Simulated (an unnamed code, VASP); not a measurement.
Al3GaN4: VASP beside the unnamed code

INCAR

```
SYSTEM = Al3GaN4
PREC = Accurate ; ENCUT = 520
EDIFF = 1E-6 ; ISMEAR = 0
SIGMA = 0.02 ; LREAL = .FALSE.
LASPH = .TRUE. ; NELM = 60
ALGO = Normal ; ISIF = 2
LWAVE = .FALSE. ; LCHARG = .FALSE.
GGA = PS ; IBRION = 2
NSW = 60 ; EDIFFG = -0.008
KPAR = 2
```

File KPOINTS:

```
Automatic mesh
0
G
  6 8 4
  0 0 0
```

The input POSCAR:

```
Al3GaN4
1.0
    5.0434080196      0.0000000000     -0.0000869255
    0.0000000000      3.1300738974      0.0000000000
   -0.0032061021      0.0000000000      5.5805317818
Al Ga N
3 1 4
Direct
    0.5008271294      0.5000000000      0.1669838422
    0.0014243779      0.5000000000      0.8351199139
    0.0016721452      0.0000000000      0.3321731698
    0.5003049097      0.0000000000      0.6656559823
    0.1107482086      0.0000000000      0.6649815437
    0.1217005537      0.5000000000      0.1657784306
    0.6243250027      0.5000000000      0.8415612523
    0.6225966730      0.0000000000      0.3277468651
```

Input for the unnamed code:

```yaml
crystal:
  lattice:
    - [5.0434080196, 0.0, -8.69255e-05]
    - [0.0, 3.1300738974, 0.0]
    - [-0.0032061021, 0.0, 5.5805317818]
  atoms:
    - { symbol: Al, position: [0.5008271294, 0.5, 0.1669838422] }
    - { symbol: Al, position: [0.0014243779, 0.5, 0.8351199139] }
    - { symbol: Al, position: [0.0016721452, 0.0, 0.3321731698] }
    - { symbol: Ga, position: [0.5003049097, 0.0, 0.6656559823] }
    - { symbol: "N", position: [0.1107482086, 0.0, 0.6649815437] }
    - { symbol: "N", position: [0.1217005537, 0.5, 0.1657784306] }
    - { symbol: "N", position: [0.6243250027, 0.5, 0.8415612523] }
    - { symbol: "N", position: [0.622596673, 0.0, 0.3277468651] }
basis:
  ecutwfc: 420
kpoints:
  mp_grid: { grid: [6, 8, 4] }
hamiltonian:
  xc: pbesol
scf:
  occupations: { method: gaussian, width: 0.02 }
output:
  forces: true
  stress: true
  eigenvalues: true
  write_density: true
  write_potential: true
  elf: true
  volumetric_format: npy
relax:
  adjacent_minimum: "off"
  f_tol: 0.008
  max_steps: 40
```

Change from the starting cell: strain along c alone, the other axes held, atoms relaxed: +3.0 %.

Alike in both runs: task relaxation of the atoms; functional PBEsol; k mesh 6 × 8 × 4; occupations gaussian, width 0.02 eV; no spin polarisation.

|  | VASP | unnamed code |
| --- | --- | --- |
| version | VASP 6.6.1 | unnamed code |
| potentials or method | VASP PAW PBE potentials, release 64 (Al, Ga_d, N) | scalar-relativistic, plane waves, PAW |
| plane-wave cutoff (eV) | 520 | 420 |
| valence electrons in the cell | 42 | 42 |

|  | VASP | unnamed code | unnamed code less VASP |
| --- | --- | --- | --- |
| gap on the k mesh at the Fermi level, each at its own relaxed structure (eV) | 3.19 | 3.17 | -0.015 |

VASP's potentials were made for PBE, not for PBEsol. The unnamed code's warnings: stress scf threshold loose.

Time and hardware:

|  | VASP | unnamed code |
| --- | --- | --- |
| wall time | not given | 37 s |
| run on | 2 cores (one MPI rank each) | 2 threads |
| processor | Intel Xeon Platinum 8259CL (Skylake/Cascade Lake) | Arm Neoverse V1 |
| launch command | `mpirun -np 2 vasp_std > vasp.out` | `dft run input.yaml --threads 2 --pin off --max-ram 5120MiB --backend cpu --events-out ev --progress --plain --runs-dir out` |

Each run was timed once on a host shared with other jobs, which can slow it. The unnamed code's time covers its whole relaxation, of 4 steps. The unnamed code was a development build. These times show the scale of the cost.
